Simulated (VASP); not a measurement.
# TaS2 in VASP: further runs

Runs on TaS2. Level: PBE. Tasks: single point.

All numbers are computed with VASP 6.6.1; they aren't measurements. Logs are shortened: lines on timing, memory, paths and dates and some standing lists are left out, and cuts for length are marked.

### 1 The cell of the first run

The cell holds a slab with vacuum, 3 atoms: a = 3.314 Å, b = 3.314 Å, c = 26.288 Å, α = 90.00°, β = 90.00°, γ = 120.00°.

### 2 Single point, PBE

Contents of INCAR:

```
ALGO = Normal
DIPOL = 0.5 0.5 0.500
EDIFF = 1E-6
ENCUT = 400
GGA = PE
GGA_COMPAT = F
IDIPOL = 3
ISIF = 2
ISMEAR = 0
LASPH = T
LCHARG = F
LDIPOL = T
LREAL = F
LWAVE = F
NBANDS = 18
NELM = 120
NELMDL = -8
PREC = Accurate
SIGMA = 0.05
```

Contents of KPOINTS:

```
k-points
0
Gamma
  12 12 1
```

Contents of POSCAR:

```
TaS2
1.0
    3.3140000010      0.0000000000      0.0000000000
   -1.6570000010      2.8700081890      0.0000000000
    0.0000000000      0.0000000000     26.2878514800
Ta S
1 2
Direct
    0.0000000000      0.0000000000      0.5000000000
    0.3333333333      0.6666666667      0.4402019267
    0.3333333333      0.6666666667      0.5597980733
```

Potentials or basis: VASP PAW PBE potentials, release 64 (Ta_pv, S).

Command:

```console
cat potpaw_PBE.64/Ta_pv/POTCAR potpaw_PBE.64/S/POTCAR > POTCAR
mpirun -np 1 vasp_std > vasp.out
```

OUTCAR:

```text
EDIFF = 1E-6
   ENCUT = 400
   GGA = PE
   ISIF = 2
   ISMEAR = 0
   LASPH = T
   LREAL = F
   NELM = 120
   NELMDL = -8
   PREC = Accurate

 ion  position               nearest neighbor table
   1  0.000  0.000  0.500-   2 2.48   3 2.48   2 2.48   3 2.48   2 2.48   3 2.48
   2  0.333  0.667  0.440-   1 2.48   1 2.48   1 2.48
   3  0.333  0.667  0.560-   1 2.48   1 2.48   1 2.48

  LATTYP: Found a hexagonal cell.
 ALAT       =     3.3140000010
 C/A-ratio  =     7.9323631479

  Lattice vectors:

 A1 = (   3.3140000010,   0.0000000000,   0.0000000000)
 A2 = (  -1.6570000010,   2.8700081890,   0.0000000000)
 A3 = (   0.0000000000,   0.0000000000,  26.2878514800)

Analysis of symmetry for initial positions (statically):
=====================================================================
 Subroutine PRICEL returns:
 Original cell was already a primitive cell.

 Routine SETGRP: Setting up the symmetry group for a
 hexagonal supercell.

 Subroutine GETGRP returns: Found 12 space group operations
 (whereof 12 operations were pure point group operations)
 out of a pool of 24 trial point group operations.

The static configuration has the point symmetry D_3h.

Analysis of symmetry for dynamics (positions and initial velocities):
=====================================================================
 Subroutine PRICEL returns:
 Original cell was already a primitive cell.

 Routine SETGRP: Setting up the symmetry group for a
 hexagonal supercell.

 Subroutine GETGRP returns: Found 12 space group operations
 (whereof 12 operations were pure point group operations)
 out of a pool of 24 trial point group operations.

The dynamic configuration has the point symmetry D_3h.

 Subroutine INISYM returns: Found 12 space group operations
 (whereof 12 operations are pure point group operations),
 and found     1 'primitive' translations

----------------------------------------------------------------------------------------

                                     Primitive cell

  volume of cell :     250.0292

  direct lattice vectors                    reciprocal lattice vectors
     3.314000001  0.000000000  0.000000000     0.301750151  0.174215531  0.000000000
    -1.657000001  2.870008189  0.000000000     0.000000000  0.348431062  0.000000000
     0.000000000  0.000000000 26.287851480     0.000000000  0.000000000  0.038040385

  length of vectors
     3.314000001  3.314000001 26.287851480     0.348431062  0.348431062  0.038040385

  position of ions in fractional coordinates (direct lattice)
     0.000000000  0.000000000  0.500000000
     0.333333333  0.666666667  0.440201927
     0.333333333  0.666666667  0.559798073

  ion indices of the primitive-cell ions
   primitive index   ion index
                 1           1
                 2           2
                 3           3

----------------------------------------------------------------------------------------

 KPOINTS: k-points

Automatic generation of k-mesh.
 Grid dimensions read from file:
 generate k-points for:   12   12    1

 Generating k-lattice:

  Cartesian coordinates                     Fractional coordinates (reciprocal lattice)
     0.025145846  0.014517961  0.000000000     0.083333333  0.000000000  0.000000000
     0.000000000  0.029035922  0.000000000     0.000000000  0.083333333  0.000000000
     0.000000000  0.000000000  0.038040385     0.000000000  0.000000000  1.000000000

  Length of vectors
     0.029035922  0.029035922  0.038040385

  Shift w.r.t. Gamma in fractional coordinates (k-lattice)
     0.000000000  0.000000000  0.000000000

 Subroutine IBZKPT returns following result:
 ===========================================

 Found     19 irreducible k-points:

 Following reciprocal coordinates:
            Coordinates               Weight
  0.000000  0.000000  0.000000      1.000000
  0.083333  0.000000  0.000000      6.000000
  0.166667  0.000000  0.000000      6.000000
  0.250000  0.000000  0.000000      6.000000
  0.333333  0.000000  0.000000      6.000000
  0.416667  0.000000  0.000000      6.000000
[... 11 lines left out ...]
  0.333333  0.250000  0.000000     12.000000
  0.333333  0.333333  0.000000      2.000000
   k-points           NKPTS =     19   k-points in BZ     NKDIM =     19   number of bands    NBANDS=     18
   number of dos      NEDOS =    301   number of ions     NIONS =      3
   total plane-waves  NPLWV = 103680
   dimension x,y,z NGX =    24 NGY =   24 NGZ =  180
   dimension x,y,z NGXF=    48 NGYF=   48 NGZF=  360
   ions per type =               1   2
   NGX,Y,Z   is equivalent  to a cutoff of  12.04, 12.04, 11.38 a.u.
   NGXF,Y,Z  is equivalent  to a cutoff of  24.08, 24.08, 22.77 a.u.
 SYSTEM =  unknown system
   PREC   = accura    normal or accurate (medium, high low for compatibility)
   ISTART =      0    job   : 0-new  1-cont  2-samecut
   ICHARG =      2    charge: 1-file 2-atom 10-const
   ISPIN  =      1    spin polarized calculation?
   LNONCOLLINEAR =      F non collinear calculations
   LSORBIT =      F    spin-orbit coupling
   LASPH  =      T    aspherical Exc in radial PAW
   ENCUT  =  400.0 eV  29.40 Ry    5.42 a.u.   5.40  5.40 42.87*2*pi/ulx,y,z
   NELM   =    120;   NELMIN=  2; NELMDL= -8     # of ELM steps
   EDIFF  = 0.1E-05   stopping-criterion for ELM
   LREAL  =      F    real-space projection
   EDIFFG = 0.1E-04   stopping-criterion for IOM
   NSW    =      0    number of steps for IOM
   IBRION =     -1    ionic relax: 0-MD 1-quasi-New 2-CG
   NFREE  =      0    steps in history (QN), initial steepest desc. (CG)
   ISIF   =      2    stress and relaxation
   ISYM   =      2    0-nonsym 1-usesym 2-fastsym
   POTIM  = 0.5000    time-step for ionic-motion
   TEBEG  =    0.0;   TEEND  =   0.0 temperature during run
   PSTRESS=    0.0 pullay stress
   NELECT =      23.0000    total number of electrons
   NUPDOWN=      -1.0000    fix difference up-down
   EMIN   =  10.00;   EMAX   =-10.00  energy-range for DOS
   EFERMI =   0.00;   METHOD = LEGACY
   ISMEAR =     0;   SIGMA  =   0.05  broadening in eV -4-tet -1-fermi 0-gaus
   EFERMI_NEDOS =   21; number of points for ismear=-14 and -15
   IALGO  =     38    algorithm
   IMIX   =      4    mixing-type and parameters
     AMIX     =   0.40;   BMIX     =  1.00
     AMIX_MAG =   1.60;   BMIX_MAG =  1.00
  volume/ion in A,a.u.               =      83.34       562.43
  Fermi-wavevector in a.u.,A,eV,Ry     =   0.739016  1.396538  7.430750  0.546145
  Thomas-Fermi vector in A             =   1.833078
   LORBIT       =      0    0 simple, 1 ext, 2 COOP (PROOUT), +10 PAW based schemes
   GGA     = PE    functional components
   LHFCALC =     F    Hartree Fock is set to
   AEXX    =    0.0000 exact exchange contribution
   IVDW    =     0    specifies the selected vdW correction
   LEPSILON=     F    determine dielectric tensor
   LRPA    =     F    only Hartree local field effects (RPA)
 non-spin polarized calculation
 Gauss-broadening in eV      SIGMA  =   0.05
  energy-cutoff  :      400.00
  volume of cell :      250.03
 maximum number of plane-waves:      4609
 NGX is ok and might be reduce to    24
   NGX = 11   NGY = 11   NGZ = 85

 dipolmoment           0.000000      0.000000      0.000000 electrons x Angstroem

 number of electron      22.9999999 magnetization

 dipolmoment           0.000000      0.000000     -0.000000 electrons x Angstroem

 Free energy of the ion-electron system (eV)
  ---------------------------------------------------
  ext. energy  EPLUGINS =         0.00000000
  ---------------------------------------------------
  free energy    TOTEN  =       -23.21157256 eV

  energy without entropy =      -23.20935789  energy(sigma->0) =      -23.21046523

 E-fermi :  -3.4375     XC(G=0):  -2.8258

 val. band max:       -3.4903082266   @ k =   0.1667   0.1667   0.0000
 cond. band min:      -3.4346173121   @ k =   0.2500   0.0000   0.0000
 fundamental gap:      0.0556909145
 Fermi energy:        -3.4375207045

 k-point     1 :       0.0000    0.0000    0.0000
  band No.  band energies     occupation
      1     -37.9522      2.00000
      2     -37.8337      2.00000
      3     -37.8337      2.00000
      4     -17.4716      2.00000
      5     -15.9301      2.00000
      6      -9.0535      2.00000
[... 10 lines left out ...]
     17       1.2819      0.00000
     18       2.1574      0.00000

 k-point     2 :       0.0833    0.0000    0.0000
  band No.  band energies     occupation
      1     -37.9481      2.00000
      2     -37.8554      2.00000
      3     -37.8387      2.00000
      4     -17.3721      2.00000
      5     -15.8993      2.00000
      6      -8.9316      2.00000
[... 10 lines left out ...]
     17       1.7176      0.00000
     18       2.2877      0.00000

 k-point     3 :       0.1667    0.0000    0.0000
  band No.  band energies     occupation
      1     -37.9371      2.00000
      2     -37.9139      2.00000
      3     -37.8522      2.00000
      4     -17.0906      2.00000
      5     -15.8123      2.00000
      6      -8.5997      2.00000
[... 10 lines left out ...]
     17       2.4428      0.00000
     18       2.6585      0.00000

 k-point     4 :       0.2500    0.0000    0.0000
  band No.  band energies     occupation
      1     -37.9929      2.00000
      2     -37.9219      2.00000
      3     -37.8705      2.00000
      4     -16.6786      2.00000
      5     -15.6859      2.00000
      6      -8.2472      2.00000
[... 270 lines left out ...]
      4     -15.7248      2.00000
      5     -15.3809      2.00000
      6      -8.4541      2.00000
[... 10 lines left out ...]
     17       3.6937      0.00000
     18       4.6582      0.00000

 k-point    18 :       0.3333    0.2500    0.0000
  band No.  band energies     occupation
      1     -38.0935      2.00000
      2     -37.9977      2.00000
      3     -37.8860      2.00000
      4     -15.5258      2.00000
      5     -15.3135      2.00000
      6      -8.4137      2.00000
[... 10 lines left out ...]
     17       3.2818      0.00000
     18       4.4886      0.00000

 k-point    19 :       0.3333    0.3333    0.0000
  band No.  band energies     occupation
      1     -38.0701      2.00000
      2     -38.0343      2.00000
      3     -37.8840      2.00000
      4     -15.4537      2.00000
      5     -15.2852      2.00000
      6      -8.4019      2.00000
[... 10 lines left out ...]
     17       3.6017      0.00000
     18       3.8569      0.00000

------------------------ aborting loop because EDIFF is reached ----------------------------------------

 vacuum level on the upper side and lower side of the slab       (xc-potential included)        -0.008        -0.008

  FORCE on cell =-STRESS in cart. coord.  units (eV):
  Direction    XX          YY          ZZ          XY          YZ          ZX
  --------------------------------------------------------------------------------------
  -------------------------------------------------------------------------------------
  Total        0.7317007      0.7317007     -0.0047421     -0.0000000     -0.0000000      0.0000000
  in kB        4.6887092      4.6887092     -0.0303872     -0.0000000     -0.0000000      0.0000000
  external PRESSURE =       3.1156771 kB  Pullay stress =       0.0000000 kB

 VOLUME and BASIS-vectors are now :
 -----------------------------------------------------------------------------
  energy-cutoff  :      400.00
  volume of cell :      250.03
      direct lattice vectors                 reciprocal lattice vectors
     3.314000001  0.000000000  0.000000000     0.301750151  0.174215531  0.000000000
    -1.657000001  2.870008189  0.000000000     0.000000000  0.348431062  0.000000000
     0.000000000  0.000000000 26.287851480     0.000000000  0.000000000  0.038040385

 POSITION                                       TOTAL-FORCE (eV/Angst)
 -----------------------------------------------------------------------------------
      0.00000      0.00000     13.14393         0.000000     -0.000000      0.000000
     -0.00000      1.91334     11.57196        -0.000000      0.000000     -0.006449
     -0.00000      1.91334     14.71589        -0.000000      0.000000      0.006449
 -----------------------------------------------------------------------------------
    total drift:                                0.000000     -0.000000     -0.000000

  FREE ENERGIE OF THE ION-ELECTRON SYSTEM (eV)
  ---------------------------------------------------
  free  energy   TOTEN  =       -23.2115725644 eV

  energy  without entropy=      -23.2093578929  energy(sigma->0) =      -23.21046523

 vacuum level on the upper side and lower side of the slab         2.447         2.447
```

It took 1.7 min on 1 thread of Intel Xeon (Emerald Rapids), shared host; peak memory 0.32 GiB.

Results:

- Free energy: -23.2116 eV
- Largest force: 0.006 eV/Å
- Band gap on the k mesh: zero (an odd number of electrons rules out a gap without spin polarisation)

Forces in eV/Å, atoms in the order of the input:
```
Ta   0.000  0.000  0.000
S    0.000  0.000 -0.006
S    0.000  0.000  0.006
```

Caveat: spin-orbit coupling is left out, which moves the levels of the heavy elements; an odd number of electrons without spin polarisation forces a metal; a magnetic or distorted state may lie lower.

[end of part 1 of 2]

The gap in the log of VASP goes by the Fermi energy; the results here count the filled bands.